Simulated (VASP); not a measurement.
Write the native input for VASP 6.6.1 that does the following.

* Task: single point
* Functional: PBE
* Dispersion: D3(BJ)
* Potentials or basis: VASP PAW PBE potentials, release 64 (C, W_sv)
* Cutoff: 520 eV
* k mesh: 15 × 15 × 1
* Occupations: methfessel-paxton, width 0.1 eV
* Spin: no spin polarisation
* Dipole correction: yes
* Further INCAR settings: ALGO = Normal; EDIFF = 1e-06; NBANDS = 38; NELMDL = -8

The structure of W3C4 lies in POSCAR:

```
W3C4
1.0
    1.4602435423      2.5292160068      0.0000000000
   -2.9204870847      0.0000000000      0.0000000000
    0.0000000000      0.0000000000     29.7978018962
C W
4 3
Direct
    0.6666666667      0.3333333333      0.2013571344
    0.6666666667      0.3333333333      0.2891464734
    0.6666666667      0.3333333333      0.3825377298
    0.6666666667      0.3333333333      0.4711762475
    0.0000000000      0.0000000000      0.2381431507
    0.0000000000      0.0000000000      0.3357952566
    0.0000000000      0.0000000000      0.4330006645
```

The input as run:

INCAR

```
SYSTEM = W3C4
ALGO = Normal
DIPOL = 0.5 0.5 0.336
EDIFF = 1E-6
ENCUT = 520
GGA = PE
GGA_COMPAT = .FALSE.
IDIPOL = 3
ISIF = 2
ISMEAR = 1
IVDW = 12
LASPH = .TRUE.
LCHARG = .TRUE.
LDIPOL = .TRUE.
LELF = .TRUE.
LREAL = .FALSE.
LVACPOTAV = .TRUE.
LVHAR = .TRUE.
LWAVE = .FALSE.
NBANDS = 38
NELM = 120
NELMDL = -8
PREC = Accurate
SIGMA = 0.1
```

KPOINTS

```
k-points
0
G
  15 15 1
  0 0 0
```

Potentials or basis: VASP PAW PBE potentials, release 64 (C, W_sv).

Launch:

```bash
$ cat potpaw_PBE.64/C/POTCAR potpaw_PBE.64/W_sv/POTCAR > POTCAR
$ mpirun -np 1 vasp_std > vasp.out
```

Results of the run:

The largest force is 0.937 eV/Å, the band gap on the k mesh is zero (bands 29 and 30 overlap by 0.76 eV) and the dispersion energy per atom is -0.330 eV.

Caveat: spin-orbit coupling is left out, which moves the levels of the heavy elements.

It took 7.5 min on 1 thread of Intel Xeon 8481C (shared host), peak memory 0.46 GiB.
